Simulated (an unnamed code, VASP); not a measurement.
## One calculation of FeO, two programs

The input INCAR:

```
SYSTEM = FeO
PREC = Accurate
ENCUT = 520
EDIFF = 1E-7
ISMEAR = 0
SIGMA = 0.024
LREAL = .FALSE.
LASPH = .TRUE.
NELM = 150
ALGO = Normal
ISIF = 2
LWAVE = .FALSE.
LCHARG = .TRUE.
ISPIN = 2
MAGMOM = 3 0
LORBIT = 11
LMAXMIX = 4
GGA = PE
LELF = .TRUE.
LVHAR = .TRUE.
NBANDS = 18
```

File KPOINTS:

```
Automatic mesh
0
G
  11 11 11
  0 0 0
```

The input POSCAR:

```
FeO
1.0
    0.0000000000      2.1554000000      2.1554000000
    2.1554000000      0.0000000000      2.1554000000
    2.1554000000      2.1554000000      0.0000000000
Fe O
1 1
Direct
    0.0000000000      0.0000000000      0.0000000000
    0.5000000000      0.5000000000      0.5000000000
```

The input input.yaml:

```yaml
crystal:
  lattice:
    - [0.0, 2.1554, 2.1554]
    - [2.1554, 0.0, 2.1554]
    - [2.1554, 2.1554, 0.0]
  atoms:
    - { symbol: Fe, position: [0.0, 0.0, 0.0], spin: 3.0 }
    - { symbol: O, position: [0.5, 0.5, 0.5] }
kpoints:
  mp_grid: { grid: [11, 11, 11] }
scf:
  occupations: { method: gaussian, width: 0.024 }
hamiltonian:
  xc: pbe
  pseudopotentials: { kind: all_electron, lapw: { basis_error: 0.001 } }
magnetization:
  spin_polarized: true
output:
  forces: true
  stress: true
  eigenvalues: true
```

Alike in both runs: task single point; functional PBE; k mesh 11 × 11 × 11; occupations gaussian, width 0.024 eV; collinear spin.

|  | VASP | unnamed code |
| --- | --- | --- |
| version | VASP 6.6.1 | unnamed code |
| potentials or method | VASP PAW PBE potentials, release 64 (Fe, O), cutoff 520 eV | all-electron LAPW, scalar-relativistic |

```tsv
	VASP	unnamed code	unnamed code less VASP
gap on the k mesh at the Fermi level (eV)	none	none	-
pressure (GPa)	-0.2	-0.4	-0.21
net moment per atom (μB)	2.00	2.00	0.000
size of the moment on the site where the two differ most (μB)	0.30	0.32	+0.020
```

Site moments also hang on the region over which each program counts them. A gap of «none» marks a metal or a gap that the smearing closes. The unnamed code ran all-electron here, and VASP with PAW potentials.

Cost of the runs:

|  | VASP | unnamed code |
| --- | --- | --- |
| wall time | not given | 9.8 s |
| run on | 1 core | 2 threads |
| processor | Intel Xeon 8259CL | Arm Neoverse V2 |
| launch command | `mpirun -np 1 vasp_std > vasp.out` | `dft run input.yaml --threads 2 --pin off --max-ram 6144MiB --backend cpu --events-out ev --progress --plain --runs-dir out` |

Each time is that of a single run on a shared host, so it is rough. A time includes anything else that the run computed. The unnamed code was a development build.
